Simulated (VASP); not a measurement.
Write the native input for VASP 6.6.1 that does the following.

* Task: single point
* Functional: HSE06
* Potentials or basis: VASP PAW PBE potentials, release 64 (Ir)
* Cutoff: 520 eV
* k mesh: 6 × 6 × 6
* Occupations: fermi-dirac, width 0.05 eV
* Spin: no spin polarisation
* Dipole correction: no
* Grid for exact exchange (PRECFOCK): Normal
* Further INCAR settings: ALGO = Normal; EDIFF = 1e-07; NBANDS = 10
* Share of exact exchange: 0.25
* Screening parameter: 0.2079 1/Å

Ir:

```
Ir
1.0
     0.00000    1.91560    1.91560
     1.91560    0.00000    1.91560
     1.91560    1.91560    0.00000
Ir
1
Cartesian
  0.0000 0.0000 0.0000
```

The input as run:

POSCAR

```
Ir
1.0
    0.0000000000      1.9156000000      1.9156000000
    1.9156000000      0.0000000000      1.9156000000
    1.9156000000      1.9156000000      0.0000000000
Ir
1
Direct
    0.0000000000      0.0000000000      0.0000000000
```

INCAR.step1

```
  PREC = Accurate
  ENCUT = 520
  EDIFF = 1E-5
  ISMEAR = -1
  SIGMA = 0.05
  LREAL = F
  LASPH = T
  NELM = 100
  ALGO = Normal
  ISIF = 2
  LWAVE = T
  LCHARG = F
  NBANDS = 10
  GGA = PE
```

INCAR.step2

```
  PREC = Accurate
  ENCUT = 520
  EDIFF = 1E-7
  ISMEAR = -1
  SIGMA = 0.05
  LREAL = F
  LASPH = T
  NELM = 100
  ALGO = Normal
  ISIF = 2
  LWAVE = F
  LCHARG = F
  GGA = PE
  LHFCALC = T
  HFSCREEN = 0.2079
  PRECFOCK = Normal
  NBANDS = 10
  ISTART = 1
```

KPOINTS

```
regular mesh
0
Gamma
  6 6 6
```

Potentials or basis: VASP PAW PBE potentials, release 64 (Ir).

Command:

```bash
$ cat potpaw_PBE.64/Ir/POTCAR > POTCAR
$ cp INCAR.step1 INCAR
$ mpirun -np 1 vasp_std > vasp.out
$ cp INCAR.step2 INCAR
$ mpirun -np 1 vasp_std > vasp.out
```

Results of the run:

| Item | Value |
| --- | --- |
| Pressure | 0.9 GPa |
| Band gap on the k mesh | zero (an odd number of electrons rules out a gap without spin polarisation) |

Caveat: the k points lie up to 0.47 Å⁻¹ apart, too coarse for converged energies and pressures of a metal; the PAW data sets were made with another functional, which shifts forces and pressure a little; spin-orbit coupling is left out, which moves the levels of the heavy elements.

Run time: 4 min on 1 thread of Intel(R) Xeon(R) 6975P-C (Granite Rapids), on a shared host, peak memory 0.23 GiB.
